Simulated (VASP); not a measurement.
# LiPb in VASP: notebook

LiPb is run at these levels: LDA; tasks: single point.

Everything below comes from runs of VASP 6.6.1. Logs are shortened: lines on timing, memory, paths and dates and some standing lists are left out, and cuts for length are marked.

## 1. The cell of the first run

The typed cell holds 2 atoms: a = 3.027 Å, b = 3.027 Å, c = 3.027 Å, α = 89.99°, β = 89.99°, γ = 89.99°.

## 2. Single point, LDA

File INCAR:

```
SYSTEM = LiPb
ALGO = Normal
EDIFF = 1E-6
ENCUT = 520
GGA = CA
ISIF = 2
ISMEAR = -1
LASPH = .True.
LCHARG = .True.
LELF = .True.
LREAL = .False.
LVHAR = .True.
LWAVE = .False.
NBANDS = 16
NELM = 100
PREC = Accurate
SIGMA = 0.1
```

File KPOINTS:

```
k-points
0
Gamma
  9 9 9
  0 0 0
```

File POSCAR:

```
LiPb
1.0
    2.1402156198      1.2356540656      1.7478598175
   -2.1402156198      1.2356540656      1.7478598175
    0.0000000000     -2.4713081270      1.7478598205
Li Pb
1 1
Direct
    0.5000000000      0.5000000000      0.5000000000
    0.0000000000      0.0000000000      0.0000000000
```

Potentials or basis: VASP PAW LDA potentials, release 64 (Li_sv, Pb_d).

Started as:

```sh
cat potpaw_LDA.64/Li_sv/POTCAR potpaw_LDA.64/Pb_d/POTCAR > POTCAR
mpirun -np 1 vasp_std > vasp.out
```

OUTCAR:

```text
SYSTEM = LiPb
   EDIFF = 1E-6
   ENCUT = 520
   GGA = CA
   ISIF = 2
   ISMEAR = -1
   LASPH = .True.
   LREAL = .False.
   NELM = 100
   PREC = Accurate

 ion  position               nearest neighbor table
   1  0.500  0.500  0.500-   2 2.62   2 2.62   2 2.62   2 2.62   2 2.62   2 2.62   2 2.62   2 2.62

   2  0.000  0.000  0.000-   1 2.62   1 2.62   1 2.62   1 2.62   1 2.62   1 2.62   1 2.62   1 2.62

  LATTYP: Found a trigonal (rhomboedric) cell.
 ALAT       =     3.0269419900
 COS(alpha) =     0.0001453784

  Lattice vectors:

 A1 = (   2.1402156198,   1.2356540656,   1.7478598175)
 A2 = (  -2.1402156198,   1.2356540656,   1.7478598175)
 A3 = (   0.0000000000,  -2.4713081270,   1.7478598205)

Analysis of symmetry for initial positions (statically):
=====================================================================
 Subroutine PRICEL returns:
 Original cell was already a primitive cell.

 Routine SETGRP: Setting up the symmetry group for a
 trigonal (rhombohedral) supercell.

 Subroutine GETGRP returns: Found 12 space group operations
 (whereof 12 operations were pure point group operations)
 out of a pool of 12 trial point group operations.

The static configuration has the point symmetry D_3d.

Analysis of symmetry for dynamics (positions and initial velocities):
=====================================================================
 Subroutine PRICEL returns:
 Original cell was already a primitive cell.

 Routine SETGRP: Setting up the symmetry group for a
 trigonal (rhombohedral) supercell.

 Subroutine GETGRP returns: Found 12 space group operations
 (whereof 12 operations were pure point group operations)
 out of a pool of 12 trial point group operations.

The dynamic configuration has the point symmetry D_3d.

 Subroutine INISYM returns: Found 12 space group operations
 (whereof 12 operations are pure point group operations),
 and found     1 'primitive' translations

----------------------------------------------------------------------------------------

                                     Primitive cell

  volume of cell :      27.7340

  direct lattice vectors                    reciprocal lattice vectors
     2.140215620  1.235654066  1.747859817     0.233621321  0.134881333  0.190709421
    -2.140215620  1.235654066  1.747859817    -0.233621321  0.134881333  0.190709421
     0.000000000 -2.471308127  1.747859820     0.000000000 -0.269762665  0.190709421

  length of vectors
     3.026941990  3.026941990  3.026941990     0.330366431  0.330366431  0.330366431

  position of ions in fractional coordinates (direct lattice)
     0.500000000  0.500000000  0.500000000
     0.000000000  0.000000000  0.000000000

  ion indices of the primitive-cell ions
   primitive index   ion index
                 1           1
                 2           2

----------------------------------------------------------------------------------------

 KPOINTS: k-points

Automatic generation of k-mesh.
 Grid dimensions read from file:
 generate k-points for:    9    9    9

 Generating k-lattice:

  Cartesian coordinates                     Fractional coordinates (reciprocal lattice)
     0.025957925  0.014986815  0.021189936     0.111111111 -0.000000000  0.000000000
    -0.025957925  0.014986815  0.021189936    -0.000000000  0.111111111  0.000000000
     0.000000000 -0.029973629  0.021189936     0.000000000  0.000000000  0.111111111

  Length of vectors
     0.036707381  0.036707381  0.036707381

  Shift w.r.t. Gamma in fractional coordinates (k-lattice)
     0.000000000  0.000000000  0.000000000

 Subroutine IBZKPT returns following result:
 ===========================================

 Found     85 irreducible k-points:

 Following reciprocal coordinates:
            Coordinates               Weight
  0.000000  0.000000  0.000000      1.000000
  0.111111 -0.000000  0.000000      6.000000
  0.222222  0.000000  0.000000      6.000000
  0.333333 -0.000000  0.000000      6.000000
  0.444444  0.000000  0.000000      6.000000
  0.111111  0.111111  0.000000      6.000000
[... 16 lines left out ...]
 -0.333333  0.333333  0.000000      6.000000
  0.444444  0.444444  0.000000      6.000000
 [... further k-points ...]
   k-points           NKPTS =     85   k-points in BZ     NKDIM =     85   number of bands    NBANDS=     16
   number of dos      NEDOS =    301   number of ions     NIONS =      2
   total plane-waves  NPLWV =  13824
   dimension x,y,z NGX =    24 NGY =   24 NGZ =   24
   dimension x,y,z NGXF=    48 NGYF=   48 NGZF=   48
   ions per type =               1   1
   NGX,Y,Z   is equivalent  to a cutoff of  13.18, 13.18, 13.18 a.u.
   NGXF,Y,Z  is equivalent  to a cutoff of  26.36, 26.36, 26.36 a.u.
 SYSTEM =  LiPb
   PREC   = accura    normal or accurate (medium, high low for compatibility)
   ISTART =      0    job   : 0-new  1-cont  2-samecut
   ICHARG =      2    charge: 1-file 2-atom 10-const
   ISPIN  =      1    spin polarized calculation?
   LNONCOLLINEAR =      F non collinear calculations
   LSORBIT =      F    spin-orbit coupling
   LASPH  =      T    aspherical Exc in radial PAW
   ENCUT  =  520.0 eV  38.22 Ry    6.18 a.u.   5.63  5.63  5.63*2*pi/ulx,y,z
   NELM   =    100;   NELMIN=  2; NELMDL= -5     # of ELM steps
   EDIFF  = 0.1E-05   stopping-criterion for ELM
   LREAL  =      F    real-space projection
   EDIFFG = 0.1E-04   stopping-criterion for IOM
   NSW    =      0    number of steps for IOM
   IBRION =     -1    ionic relax: 0-MD 1-quasi-New 2-CG
   NFREE  =      0    steps in history (QN), initial steepest desc. (CG)
   ISIF   =      2    stress and relaxation
   ISYM   =      2    0-nonsym 1-usesym 2-fastsym
   POTIM  = 0.5000    time-step for ionic-motion
   TEBEG  =    0.0;   TEEND  =   0.0 temperature during run
   PSTRESS=    0.0 pullay stress
   NELECT =      17.0000    total number of electrons
   NUPDOWN=      -1.0000    fix difference up-down
   EMIN   =  10.00;   EMAX   =-10.00  energy-range for DOS
   EFERMI =   0.00;   METHOD = LEGACY
   ISMEAR =    -1;   SIGMA  =   0.10  broadening in eV -4-tet -1-fermi 0-gaus
   EFERMI_NEDOS =   21; number of points for ismear=-14 and -15
   IALGO  =     38    algorithm
   IMIX   =      4    mixing-type and parameters
     AMIX     =   0.40;   BMIX     =  1.00
     AMIX_MAG =   1.60;   BMIX_MAG =  1.00
  volume/ion in A,a.u.               =      13.87        93.58
  Fermi-wavevector in a.u.,A,eV,Ry     =   1.390658  2.627963 26.312715  1.933930
  Thomas-Fermi vector in A             =   2.514572
   LORBIT       =      0    0 simple, 1 ext, 2 COOP (PROOUT), +10 PAW based schemes
   GGA     = CA    functional components
   LHFCALC =     F    Hartree Fock is set to
   AEXX    =    0.0000 exact exchange contribution
   IVDW    =     0    specifies the selected vdW correction
   LEPSILON=     F    determine dielectric tensor
   LRPA    =     F    only Hartree local field effects (RPA)
 non-spin polarized calculation
  energy-cutoff  :      520.00
  volume of cell :       27.73
 maximum number of plane-waves:       756
   NGX = 11   NGY = 11   NGZ = 11

 number of electron      17.0000013 magnetization

 Free energy of the ion-electron system (eV)
  ---------------------------------------------------
  ext. energy  EPLUGINS =         0.00000000
  ---------------------------------------------------
  free energy    TOTEN  =        -5.77651856 eV

  energy without entropy =       -5.75703912  energy(sigma->0) =       -5.76677884

 E-fermi :  11.2549     XC(G=0): -11.8942

 val. band max:       11.1692171315   @ k =   0.4444   0.3333   0.3333
 cond. band min:      11.2825315914   @ k =  -0.3333   0.2222   0.0000
 fundamental gap:      0.1133144599
 Fermi energy:        11.2548697586

 k-point     1 :       0.0000    0.0000    0.0000
  band No.  band energies     occupation
      1     -35.1846      2.00000
      2      -7.2101      2.00000
      3      -7.2101      2.00000
      4      -6.2269      2.00000
      5      -6.2269      2.00000
      6      -6.2268      2.00000
[... 8 lines left out ...]
     15      28.0879      0.00000
     16      28.0925      0.00000

 k-point     2 :       0.1111   -0.0000    0.0000
  band No.  band energies     occupation
      1     -35.1831      2.00000
      2      -7.2016      2.00000
      3      -7.1278      2.00000
      4      -6.2654      2.00000
      5      -6.2653      2.00000
      6      -6.2235      2.00000
[... 8 lines left out ...]
     15      27.2813      0.00000
     16      27.2818      0.00000

 k-point     3 :       0.2222    0.0000    0.0000
  band No.  band energies     occupation
      1     -35.1794      2.00000
      2      -7.1800      2.00000
      3      -6.9294      2.00000
      4      -6.3611      2.00000
      5      -6.3610      2.00000
      6      -6.2149      2.00000
[... 8 lines left out ...]
     15      24.8416      0.00000
     16      25.6609      0.00000

 k-point     4 :       0.3333   -0.0000    0.0000
  band No.  band energies     occupation
      1     -35.1752      2.00000
      2      -7.1552      2.00000
      3      -6.7226      2.00000
      4      -6.4674      2.00000
      5      -6.4673      2.00000
      6      -6.2051      2.00000
[... 8 lines left out ...]
     15      23.6217      0.00000
     16      24.4376      0.00000

 k-point     5 :       0.4444    0.0000    0.0000
  band No.  band energies     occupation
      1     -35.1725      2.00000
      2      -7.1389      2.00000
      3      -6.5992      2.00000
      4      -6.5354      2.00000
      5      -6.5353      2.00000
      6      -6.1988      2.00000
[... 8 lines left out ...]
     15      23.0918      0.00000
     16      23.7696      0.00000

 k-point     6 :       0.1111    0.1111    0.0000
  band No.  band energies     occupation
      1     -35.1817      2.00000
      2      -7.1577      2.00000
      3      -7.0782      2.00000
      4      -6.3055      2.00000
      5      -6.2649      2.00000
      6      -6.2583      2.00000
[... 8 lines left out ...]
     15      26.9388      0.00000
     16      27.1860      0.00000

 k-point     7 :       0.2222    0.1111    0.0000
  band No.  band energies     occupation
      1     -35.1781      2.00000
      2      -7.1233      2.00000
      3      -6.8846      2.00000
      4      -6.4053      2.00000
      5      -6.3567      2.00000
      6      -6.2519      2.00000
[... 8 lines left out ...]
     15      24.8515      0.00000
     16      26.2651      0.00000

 k-point     8 :       0.3333    0.1111    0.0000
  band No.  band energies     occupation
      1     -35.1741      2.00000
      2      -7.0965      2.00000
      3      -6.6693      2.00000
      4      -6.5161      2.00000
      5      -6.4619      2.00000
      6      -6.2412      2.00000
[... 8 lines left out ...]
     15      23.7537      0.00000
     16      26.2328      0.00000

 k-point     9 :       0.4444    0.1111    0.0000
  band No.  band energies     occupation
      1     -35.1714      2.00000
      2      -7.0796      2.00000
      3      -6.5872      2.00000
      4      -6.5388      2.00000
      5      -6.5293      2.00000
      6      -6.2342      2.00000
[... 8 lines left out ...]
     15      23.4220      0.00000
     16      25.0937      0.00000
[... 172 lines left out ...]
 k-point    19 :      -0.2222    0.2222    0.0000
  band No.  band energies     occupation
      1     -35.1748      2.00000
      2      -7.0395      2.00000
      3      -6.7175      2.00000
      4      -6.5150      2.00000
      5      -6.3524      2.00000
      6      -6.3372      2.00000
[... 8 lines left out ...]
     15      24.7491      0.00000
     16      25.0011      0.00000

 k-point    20 :       0.3333    0.3333    0.0000
  band No.  band energies     occupation
      1     -35.1677      2.00000
      2      -6.9227      2.00000
      3      -6.7685      2.00000
      4      -6.4377      2.00000
      5      -6.4263      2.00000
      6      -6.2487      2.00000
[... 8 lines left out ...]
     15      26.7378      0.00000
     16      27.2323      0.00000

 k-point    21 :       0.4444    0.3333    0.0000
  band No.  band energies     occupation
      1     -35.1655      2.00000
      2      -6.8896      2.00000
      3      -6.8532      2.00000
      4      -6.4965      2.00000
      5      -6.4215      2.00000
      6      -6.0822      2.00000
[... 8 lines left out ...]
     15      27.1339      0.00000
     16      27.9444      0.00000

 k-point    22 :      -0.4444    0.3333    0.0000
  band No.  band energies     occupation
      1     -35.1655      2.00000
      2      -6.8896      2.00000
      3      -6.8532      2.00000
      4      -6.4965      2.00000
      5      -6.4215      2.00000
      6      -6.0822      2.00000
[... 8 lines left out ...]
     15      27.1320      0.00000
     16      27.9441      0.00000

 k-point    23 :      -0.3333    0.3333    0.0000
  band No.  band energies     occupation
      1     -35.1677      2.00000
      2      -6.9227      2.00000
      3      -6.7685      2.00000
      4      -6.4377      2.00000
      5      -6.4263      2.00000
      6      -6.2488      2.00000
[... 8 lines left out ...]
     15      26.7358      0.00000
     16      27.2317      0.00000

 k-point    24 :       0.4444    0.4444    0.0000
  band No.  band energies     occupation
      1     -35.1634      2.00000
      2      -6.9426      2.00000
      3      -6.8506      2.00000
      4      -6.4858      2.00000
      5      -6.4840      2.00000
      6      -5.8977      2.00000
[... 8 lines left out ...]
     15      26.5871      0.00000
     16      27.2786      0.00000

 [... further k-points ...]

------------------------ aborting loop because EDIFF is reached ----------------------------------------

  FORCE on cell =-STRESS in cart. coord.  units (eV):
  Direction    XX          YY          ZZ          XY          YZ          ZX
  --------------------------------------------------------------------------------------
  -------------------------------------------------------------------------------------
  Total        6.9797326      6.9797326      6.9778912      0.0000000     -0.0000000      0.0000000
  in kB      403.2153780    403.2153780    403.1089985      0.0000000     -0.0000000      0.0000000
  external PRESSURE =     403.1799182 kB  Pullay stress =       0.0000000 kB

 VOLUME and BASIS-vectors are now :
 -----------------------------------------------------------------------------
  energy-cutoff  :      520.00
  volume of cell :       27.73
      direct lattice vectors                 reciprocal lattice vectors
     2.140215620  1.235654066  1.747859817     0.233621321  0.134881333  0.190709421
    -2.140215620  1.235654066  1.747859817    -0.233621321  0.134881333  0.190709421
     0.000000000 -2.471308127  1.747859820     0.000000000 -0.269762665  0.190709421

 POSITION                                       TOTAL-FORCE (eV/Angst)
 -----------------------------------------------------------------------------------
      0.00000      0.00000      2.62179        -0.000000      0.000000      0.000000
      0.00000      0.00000      0.00000         0.000000     -0.000000      0.000000
 -----------------------------------------------------------------------------------
    total drift:                               -0.000000      0.000000      0.000000

  FREE ENERGIE OF THE ION-ELECTRON SYSTEM (eV)
  ---------------------------------------------------
  free  energy   TOTEN  =        -5.7765185569 eV

  energy  without entropy=       -5.7570391163  energy(sigma->0) =       -5.76677884
```

Run time: 14 s. Hardware: 1 thread of Intel Xeon Platinum 8259CL at 2.50GHz (Skylake/Cascade Lake), shared host; peak memory 0.15 GiB.

What came out:

| Item | Value |
| --- | --- |
| Free energy | -5.7765 eV |
| Band gap on the k mesh | zero (an odd number of electrons rules out a gap without spin polarisation) |

Caveat: the cutoff is under 1.25 times the usual one of these potentials, so pressure, stress and relaxed cells hold a basis-set (Pulay) error; spin-orbit coupling is left out, which moves the levels of the heavy elements.

## 3. Single point, LDA

This run uses another cell than the first one, of 14.69 Å³/atom.

File INCAR:

```
SYSTEM = LiPb
ALGO = Normal ; EDIFF = 1E-6
ENCUT = 520 ; ISIF = 2
ISMEAR = -1 ; LASPH = .TRUE.
LCHARG = .TRUE. ; LELF = .TRUE.
LREAL = .FALSE. ; LVHAR = .TRUE.
LWAVE = .FALSE. ; NBANDS = 16
NELM = 100 ; PREC = Accurate
SIGMA = 0.1
```

File KPOINTS:

```
k-points
0
G
  9 9 9
  0 0 0
```

File POSCAR:

```
LiPb
1.0
    2.1818029768      1.2596645374      1.7817371655
   -2.1818029768      1.2596645374      1.7817371655
    0.0000000000     -2.5193290705      1.7817371686
Li Pb
1 1
Direct
    0.5000000000      0.5000000000      0.5000000000
    0.0000000000      0.0000000000      0.0000000000
```

Potentials or basis: VASP PAW LDA potentials, release 64 (Li_sv, Pb_d).

Started as:

```sh
cat potpaw_LDA.64/Li_sv/POTCAR potpaw_LDA.64/Pb_d/POTCAR > POTCAR
mpirun -np 1 vasp_std > vasp.out
```

Wall time 14 s (1 thread of Intel Xeon Platinum 8259CL at 2.50GHz (Skylake/Cascade Lake), shared host); peak memory 0.15 GiB.

Results (log left out):

- Free energy: -6.1381 eV
- Band gap on the k mesh: zero (an odd number of electrons rules out a gap without spin polarisation)

Levels at points of the mesh, in eV from the Fermi level:
```tsv
k point	band 7	band 8	band 9	band 10	band 11	band 12
(0.00, 0.00, 0.00)	-13.50	2.23	2.23	2.23	7.61	7.61
```

Caveat: the cutoff is under 1.25 times the usual one of these potentials, so pressure, stress and relaxed cells hold a basis-set (Pulay) error; spin-orbit coupling is left out, which moves the levels of the heavy elements.

The gap in the log of VASP goes by the Fermi energy; the results here count the filled bands.